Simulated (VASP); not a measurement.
# Mg2Ti3O3 (P-6m2) in VASP: relaxation of cell and atoms with PBE

Aim: the relaxation of cell and atoms of Mg2Ti3O3 with PBE.

All numbers are computed with VASP 6.6.1; they aren't measurements. Logs are shortened: lines on timing, memory, paths and dates and some standing lists are left out, and cuts for length are marked.

## 1. The cell of the first run

Symmetry: P-6m2, No. 187, hexagonal system. Conventional cell: a = 6.505 Å, b = 6.505 Å, c = 2.798 Å, α = 90.00°, β = 90.00°, γ = 120.00°. Within 3.6 Å of Mg (site symmetry -6m2) lie 6 Ti at 2.70 Å and 2 Mg at 2.80 Å and 6 O at 3.25 Å. Within 3.1 Å of Mg (site symmetry -6m2) lie 6 O at 2.33 Å and 2 Mg at 2.80 Å. Within 2.9 Å of Ti (site symmetry mm2) lie 4 O at 2.21 Å and 4 Ti at 2.51 to 2.80 Å and 2 Mg at 2.70 Å. Within 2.9 Å of O (site symmetry mm2) lie 4 Ti at 2.21 Å and 2 Mg at 2.33 Å and 2 O at 2.80 Å.

The cell was generated, and may not be a known phase.

## 2. Relaxation of cell and atoms, PBE

INCAR

```
SYSTEM = Mg2Ti3O3
PREC = Accurate ; ENCUT = 600
EDIFF = 1E-7 ; ISMEAR = 0
SIGMA = 0.1 ; LREAL = .False.
LASPH = .True. ; NELM = 60
ALGO = Normal ; ISIF = 3
LWAVE = .False. ; LCHARG = .False.
GGA = PE ; IBRION = 2
NSW = 100 ; EDIFFG = -0.01
```

KPOINTS

```
Automatic mesh
0
Gamma
  6 6 12
  0 0 0
```

POSCAR

```
Mg2Ti3O3
1.0
    6.5047913405      0.0000000000      0.0000000000
   -3.2523956703      5.6333145472      0.0000000000
    0.0000000000      0.0000000000      2.7976168962
Mg Ti O
2 3 3
Direct
    0.0000000000      0.0000000000      0.5000000000
    0.6666666667      0.3333333333      0.0000000000
    0.5902374968      0.7951187484      0.0000000000
    0.2048812516      0.7951187484      0.0000000000
    0.2048812516      0.4097625032      0.0000000000
    0.9979797849      0.4989898924      0.5000000000
    0.5010101076      0.4989898924      0.5000000000
    0.5010101076      0.0020202151      0.5000000000
```

Potentials or basis: VASP PAW PBE potentials, release 64 (Mg, Ti_sv, O).

On the command line:

```
> cat potpaw_PBE.64/Mg/POTCAR potpaw_PBE.64/Ti_sv/POTCAR potpaw_PBE.64/O/POTCAR > POTCAR
> mpirun -np 1 vasp_std > vasp.out
```

OUTCAR:

```text
SYSTEM = Mg2Ti3O3
   PREC = Accurate
   ENCUT = 600
   EDIFF = 1E-7
   ISMEAR = 0
   LREAL = .False.
   LASPH = .True.
   NELM = 60
   ISIF = 3
   GGA = PE
   IBRION = 2
   NSW = 100
   EDIFFG = -0.01

 ion  position               nearest neighbor table
   1  0.000  0.000  0.500-   3 2.70   3 2.70   5 2.70   5 2.70   4 2.70   4 2.70
   2  0.667  0.333  0.000-   6 2.33   6 2.33   8 2.33   8 2.33   7 2.33   7 2.33   5 3.28   3 3.28
                             4 3.28   4 3.28   5 3.28   3 3.28
   3  0.590  0.795  0.000-   8 2.21   8 2.21   7 2.21   7 2.21   5 2.51   4 2.51   1 2.70   1 2.70
                             2 3.28   2 3.28
   4  0.205  0.795  0.000-   8 2.21   8 2.21   6 2.21   6 2.21   3 2.51   5 2.51   1 2.70   1 2.70
                             2 3.28   2 3.28
   5  0.205  0.410  0.000-   6 2.21   6 2.21   7 2.21   7 2.21   3 2.51   4 2.51   1 2.70   1 2.70
                             2 3.28   2 3.28
   6  0.998  0.499  0.500-   5 2.21   5 2.21   4 2.21   4 2.21   2 2.33   2 2.33
   7  0.501  0.499  0.500-   5 2.21   5 2.21   3 2.21   3 2.21   2 2.33   2 2.33
   8  0.501  0.002  0.500-   3 2.21   3 2.21   4 2.21   4 2.21   2 2.33   2 2.33

  LATTYP: Found a hexagonal cell.
 ALAT       =     6.5047913405
 C/A-ratio  =     0.4300855707

  Lattice vectors:

 A1 = (   6.5047913405,   0.0000000000,   0.0000000000)
 A2 = (  -3.2523956703,   5.6333145472,   0.0000000000)
 A3 = (   0.0000000000,   0.0000000000,   2.7976168962)

Analysis of symmetry for initial positions (statically):
=====================================================================
 Subroutine PRICEL returns:
 Original cell was already a primitive cell.

 Routine SETGRP: Setting up the symmetry group for a
 hexagonal supercell.

 Subroutine GETGRP returns: Found 12 space group operations
 (whereof 12 operations were pure point group operations)
 out of a pool of 24 trial point group operations.

The static configuration has the point symmetry D_3h.

Analysis of symmetry for dynamics (positions and initial velocities):
=====================================================================
 Subroutine PRICEL returns:
 Original cell was already a primitive cell.

 Routine SETGRP: Setting up the symmetry group for a
 hexagonal supercell.

 Subroutine GETGRP returns: Found 12 space group operations
 (whereof 12 operations were pure point group operations)
 out of a pool of 24 trial point group operations.

The dynamic configuration has the point symmetry D_3h.

 Subroutine INISYM returns: Found 12 space group operations
 (whereof 12 operations are pure point group operations),
 and found     1 'primitive' translations

----------------------------------------------------------------------------------------

                                     Primitive cell

  volume of cell :     102.5146

  direct lattice vectors                    reciprocal lattice vectors
     6.504791340  0.000000000  0.000000000     0.153732833  0.088757692  0.000000000
    -3.252395670  5.633314547  0.000000000     0.000000000  0.177515385  0.000000000
     0.000000000  0.000000000  2.797616896     0.000000000  0.000000000  0.357447083

  length of vectors
     6.504791340  6.504791341  2.797616896     0.177515385  0.177515385  0.357447083

  position of ions in fractional coordinates (direct lattice)
     0.000000000  0.000000000  0.500000000
     0.666666667  0.333333333  0.000000000
     0.590237497  0.795118748  0.000000000
     0.204881252  0.795118748  0.000000000
     0.204881252  0.409762503  0.000000000
     0.997979785  0.498989892  0.500000000
     0.501010108  0.498989892  0.500000000
     0.501010108  0.002020215  0.500000000

  ion indices of the primitive-cell ions
   primitive index   ion index
                 1           1
                 2           2
                 3           3
                 4           4
                 5           5
                 6           6
                 7           7
                 8           8

----------------------------------------------------------------------------------------

 KPOINTS: Automatic mesh

Automatic generation of k-mesh.
 Grid dimensions read from file:
 generate k-points for:    6    6   12

 Generating k-lattice:

  Cartesian coordinates                     Fractional coordinates (reciprocal lattice)
     0.025622139  0.014792949  0.000000000     0.166666667  0.000000000  0.000000000
     0.000000000  0.029585897  0.000000000     0.000000000  0.166666667  0.000000000
     0.000000000  0.000000000  0.029787257     0.000000000  0.000000000  0.083333333

  Length of vectors
     0.029585897  0.029585897  0.029787257

  Shift w.r.t. Gamma in fractional coordinates (k-lattice)
     0.000000000  0.000000000  0.000000000

 Subroutine IBZKPT returns following result:
 ===========================================

 Found     49 irreducible k-points:

 Following reciprocal coordinates:
            Coordinates               Weight
  0.000000  0.000000  0.000000      1.000000
  0.166667 -0.000000  0.000000      6.000000
  0.333333 -0.000000  0.000000      6.000000
  0.500000 -0.000000  0.000000      3.000000
  0.166667  0.166667  0.000000      6.000000
  0.333333  0.166667  0.000000     12.000000
[... 16 lines left out ...]
  0.166667 -0.000000  0.250000     12.000000
  0.333333 -0.000000  0.250000     12.000000
 [... further k-points ...]
   k-points           NKPTS =     49   k-points in BZ     NKDIM =     49   number of bands    NBANDS=     34
   number of dos      NEDOS =    301   number of ions     NIONS =      8
   total plane-waves  NPLWV =  69984
   dimension x,y,z NGX =    54 NGY =   54 NGZ =   24
   dimension x,y,z NGXF=   108 NGYF=  108 NGZF=   48
   ions per type =               2   3   3
   NGX,Y,Z   is equivalent  to a cutoff of  13.80, 13.80, 14.26 a.u.
   NGXF,Y,Z  is equivalent  to a cutoff of  27.60, 27.60, 28.52 a.u.
 SYSTEM =  Mg2Ti3O3
   PREC   = accura    normal or accurate (medium, high low for compatibility)
   ISTART =      0    job   : 0-new  1-cont  2-samecut
   ICHARG =      2    charge: 1-file 2-atom 10-const
   ISPIN  =      1    spin polarized calculation?
   LNONCOLLINEAR =      F non collinear calculations
   LSORBIT =      F    spin-orbit coupling
   LASPH  =      T    aspherical Exc in radial PAW
   ENCUT  =  600.0 eV  44.10 Ry    6.64 a.u.  12.99 12.99  5.59*2*pi/ulx,y,z
   NELM   =     60;   NELMIN=  2; NELMDL= -5     # of ELM steps
   EDIFF  = 0.1E-06   stopping-criterion for ELM
   LREAL  =      F    real-space projection
   EDIFFG = -.1E-01   stopping-criterion for IOM
   NSW    =    100    number of steps for IOM
   IBRION =      2    ionic relax: 0-MD 1-quasi-New 2-CG
   NFREE  =      1    steps in history (QN), initial steepest desc. (CG)
   ISIF   =      3    stress and relaxation
   ISYM   =      2    0-nonsym 1-usesym 2-fastsym
   POTIM  = 0.5000    time-step for ionic-motion
   TEBEG  =    0.0;   TEEND  =   0.0 temperature during run
   PSTRESS=    0.0 pullay stress
   NELECT =      58.0000    total number of electrons
   NUPDOWN=      -1.0000    fix difference up-down
   EMIN   =  10.00;   EMAX   =-10.00  energy-range for DOS
   EFERMI =   0.00;   METHOD = LEGACY
   ISMEAR =     0;   SIGMA  =   0.10  broadening in eV -4-tet -1-fermi 0-gaus
   EFERMI_NEDOS =   21; number of points for ismear=-14 and -15
   IALGO  =     38    algorithm
   IMIX   =      4    mixing-type and parameters
     AMIX     =   0.40;   BMIX     =  1.00
     AMIX_MAG =   1.60;   BMIX_MAG =  1.00
  volume/ion in A,a.u.               =      12.81        86.48
  Fermi-wavevector in a.u.,A,eV,Ry     =   1.354011  2.558710 24.944195  1.833347
  Thomas-Fermi vector in A             =   2.481219
   LORBIT       =      0    0 simple, 1 ext, 2 COOP (PROOUT), +10 PAW based schemes
   GGA     = PE    functional components
   LHFCALC =     F    Hartree Fock is set to
   AEXX    =    0.0000 exact exchange contribution
   IVDW    =     0    specifies the selected vdW correction
   LEPSILON=     F    determine dielectric tensor
   LRPA    =     F    only Hartree local field effects (RPA)
 conjugate gradient relaxation of ions
 non-spin polarized calculation
 Gauss-broadening in eV      SIGMA  =   0.10
  energy-cutoff  :      600.00
  volume of cell :      102.51
 maximum number of plane-waves:      3459
 NGX is ok and might be reduce to    54

--------------------------------------- Ionic step        1  -------------------------------------------

 number of electron      57.9999991 magnetization

 Free energy of the ion-electron system (eV)
  ---------------------------------------------------
  ext. energy  EPLUGINS =         0.00000000
  ---------------------------------------------------
  free energy    TOTEN  =       -51.92011347 eV

  energy without entropy =      -51.88726804  energy(sigma->0) =      -51.90369076

------------------------ aborting loop because EDIFF is reached ----------------------------------------

  FORCE on cell =-STRESS in cart. coord.  units (eV):
  Direction    XX          YY          ZZ          XY          YZ          ZX
  --------------------------------------------------------------------------------------
  -------------------------------------------------------------------------------------
  Total        0.4551132      0.4551132     -0.4426425     -0.0000000      0.0000000      0.0000000
  in kB        7.1128618      7.1128618     -6.9179603     -0.0000000      0.0000000      0.0000000
  external PRESSURE =       2.4359211 kB  Pullay stress =       0.0000000 kB
[... 321 lines left out ...]
  energy  without entropy=      -51.8932070213  energy(sigma->0) =      -51.90989132

--------------------------------------- Ionic step        9  -------------------------------------------

 number of electron      58.0000002 magnetization

 Free energy of the ion-electron system (eV)
  ---------------------------------------------------
  ext. energy  EPLUGINS =         0.00000000
  ---------------------------------------------------
  free energy    TOTEN  =       -51.92658993 eV

  energy without entropy =      -51.89320404  energy(sigma->0) =      -51.90989698

 E-fermi :   7.3048     XC(G=0): -10.9781

 val. band max:        7.3024132463   @ k =   0.1667  -0.0000   0.4167
 cond. band min:       7.3115286196   @ k =   0.1667   0.1667   0.0000
 fundamental gap:      0.0091153733
 Fermi energy:         7.3048179940

 k-point     1 :       0.0000    0.0000    0.0000
  band No.  band energies     occupation
      1     -49.8317      2.00000
      2     -49.6737      2.00000
      3     -49.6737      2.00000
      4     -26.4429      2.00000
      5     -26.3805      2.00000
      6     -26.3805      2.00000
[... 877 lines left out ...]
     33       8.5406      0.00000
     34       8.8743      0.00000

 [... further k-points ...]
[... 5 lines left out ...]
  --------------------------------------------------------------------------------------
  -------------------------------------------------------------------------------------
  Total       -0.0142062     -0.0142062     -0.0350578      0.0000000      0.0000000     -0.0000000
  in kB       -0.2219634     -0.2219634     -0.5477562      0.0000000      0.0000000     -0.0000000
  external PRESSURE =      -0.3305610 kB  Pullay stress =       0.0000000 kB
[... 23 lines left out ...]
  FREE ENERGIE OF THE ION-ELECTRON SYSTEM (eV)
  ---------------------------------------------------
  free  energy   TOTEN  =       -51.9265899265 eV

  energy  without entropy=      -51.8932040400  energy(sigma->0) =      -51.90989698

 reached required accuracy - stopping structural energy minimisation
```

Run time: 52 min. Hardware: 1 thread of Intel Xeon 8259CL, shared host; peak memory 0.4 GiB.

What came out:

| Item | Value |
| --- | --- |
| Free energy | -51.9266 eV |
| Relaxed volume | 12.82 Å³/atom |
| Relaxed cell | a = 6.531 Å, b = 6.531 Å, c = 2.776 Å, α = 90.00°, β = 90.00°, γ = 120.00° |
| Space group after relaxing (to 0.1 Å) | P-6m2 (No. 187) |
| Energy gained by relaxing | 0.8 meV/atom |
| Ionic steps | 9 |
| Pressure after relaxing | 0.0 GPa |
| Band gap on the k mesh | zero (bands 29 and 30 overlap by 0.67 eV) |

Forces in eV/Å, atoms in the order of the input:
```
Mg   0.000  0.000  0.000
Mg   0.000  0.000  0.000
Ti  -0.002 -0.001  0.000
Ti   0.002 -0.001  0.000
Ti   0.000  0.002  0.000
O    0.001  0.000  0.000
O   -0.001  0.000  0.000
O    0.000 -0.001  0.000
```

Step by step:
```tsv
step	energy change (eV)	largest force (eV/Å)	pressure (GPa)	volume (Å³)
1	0.0000	0.0851	0.24	102.51
2	-0.0036	0.0621	-0.07	102.80
3	-0.0050	0.0342	-0.43	103.14
4	-0.0056	0.0483	0.15	102.64
5	-0.0057	0.0451	0.01	102.75
6	-0.0062	0.0281	0.01	102.64
7	-0.0062	0.0279	0.04	102.32
8	-0.0065	0.0103	0.04	102.49
9	-0.0065	0.0021	-0.03	102.54
```

Final structure:
```
Mg Ti O
1.0
     6.53125    0.00000    0.00000
    -3.26562    5.65623    0.00000
     0.00000    0.00000    2.77578
Mg Ti O
2 3 3
Direct
  0.00000 0.00000 0.50000
  0.66667 0.33333 0.00000
  0.58994 0.79497 0.00000
  0.20503 0.79497 0.00000
  0.20503 0.41006 0.00000
  0.99428 0.49714 0.50000
  0.50286 0.49714 0.50000
  0.50286 0.00572 0.50000
```

Levels at points of the mesh, in eV from the Fermi level:
```
           k point  band 25  band 26  band 27  band 28  band 29  band 30  band 31  band 32  band 33  band 34
(0.00, 0.00, 0.00)    -3.90    -1.26    -1.24    -1.24    -0.82    -0.25    -0.25     1.11     1.31     1.99
(0.50, 0.00, 0.00)    -3.81    -2.12    -1.19    -0.91    -0.79    -0.04     0.11     0.85     1.00     1.19
(0.00, 0.00, 0.50)    -2.35    -1.97    -0.41    -0.41     0.15     0.15     1.41     1.75     2.07     2.07
(0.50, 0.00, 0.50)    -1.71    -1.27    -0.80    -0.70    -0.25     0.05     0.39     1.31     2.09     2.10
```
